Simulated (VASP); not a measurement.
Input of a VASP 6.6.1 run:

The input INCAR:

```
SYSTEM = TaMo2C3
ALGO = Normal
EDIFF = 1E-6
ENCUT = 600
GGA = PE
GGA_COMPAT = .FALSE.
ISIF = 2
ISMEAR = 0
LASPH = .TRUE.
LCHARG = .FALSE.
LREAL = .FALSE.
LWAVE = .FALSE.
NBANDS = 34
NELM = 120
PREC = Accurate
SIGMA = 0.2
```

The input KPOINTS:

```
k-points
0
G
  5 5 2
  0 0 0
```

Contents of POSCAR:

```
TaMo2C3
1.0
    4.6600282476      0.0000000000      0.0000000000
   -2.3300141238      4.0357028448      0.0000000000
    0.0000000000      0.0000000000      6.8123725229
Ta Mo C
1 2 3
Direct
    0.0000000000      0.0000000000      0.5000000000
    0.3333333333      0.6666666667      0.5000000000
    0.6666666667      0.3333333333      0.5000000000
    0.0000000000      0.0000000000      0.1906691052
    0.0000000000      0.0000000000      0.8093308948
    0.0000000000      0.0000000000      0.0000000000
```

Potentials or basis: VASP PAW PBE potentials, release 64 (Ta_pv, Mo_sv, C).

Command:

```bash
$ cat potpaw_PBE.64/Ta_pv/POTCAR potpaw_PBE.64/Mo_sv/POTCAR potpaw_PBE.64/C/POTCAR > POTCAR
$ mpirun -np 1 vasp_std > vasp.out
```

Task: Predict the band gap on the k mesh.

Result: Zero (an odd number of electrons rules out a gap without spin polarisation).

Task: Estimate the largest force.

Result: 0.012 eV/Å.

Stress tensor (GPa, compression positive):
```
0.33 0.00 0.00
0.00 0.33 0.00
0.00 0.00 0.02
```

Caveat: the k points lie up to 0.46 Å⁻¹ apart, too coarse for converged energies and pressures of a metal; spin-orbit coupling is left out, which moves the levels of the heavy elements; an odd number of electrons without spin polarisation forces a metal; a magnetic or distorted state may lie lower.

Run time: the PBE single point behind this (6 atoms in its input) took 98 s of wall time on one MPI rank of Intel Xeon 8481C. The host was shared with other jobs.
